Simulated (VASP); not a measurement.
A run of VASP 6.6.1 is set up as follows.

The input INCAR:

```
SYSTEM = CmSb
ALGO = Normal
EDIFF = 1E-6
ENCUT = 520
GGA = PS
ISIF = 2
ISMEAR = 0
ISPIN = 2
LASPH = .TRUE.
LCHARG = .FALSE.
LMAXMIX = 6
LORBIT = 11
LREAL = .FALSE.
LWAVE = .FALSE.
MAGMOM = 7.42 0
NBANDS = 22
NELM = 150
PREC = Accurate
SIGMA = 0.05
```

The input KPOINTS:

```
k-points
0
G
  8 8 8
  0 0 0
```

Contents of POSCAR:

```
CmSb
1.0
    0.0000000000      3.1014071337      3.1014071337
    3.1014071337      0.0000000000      3.1014071337
    3.1014071337      3.1014071337      0.0000000000
Cm Sb
1 1
Direct
    0.5000000000      0.5000000000      0.5000000000
    0.0000000000      0.0000000000      0.0000000000
```

Potentials or basis: VASP PAW PBE potentials, release 64 (Cm, Sb).

The run is started by

```sh
$ cat potpaw_PBE.64/Cm/POTCAR potpaw_PBE.64/Sb/POTCAR > POTCAR
$ mpirun -np 1 vasp_std > vasp.out
```

(1) Predict the net moment.

(2) Predict the site moments.

Results:

(1) 6.97 μB per cell.

(2) Cm +6.73; Sb -0.08 μB.

Caveat: the magnetic or orbital state may not be the lowest.

Cost: the PBEsol single point behind this (2 atoms in its input) took 2.7 min (wall time) on one MPI rank of AMD EPYC 9R45 (Zen 5). The host was shared with other jobs.
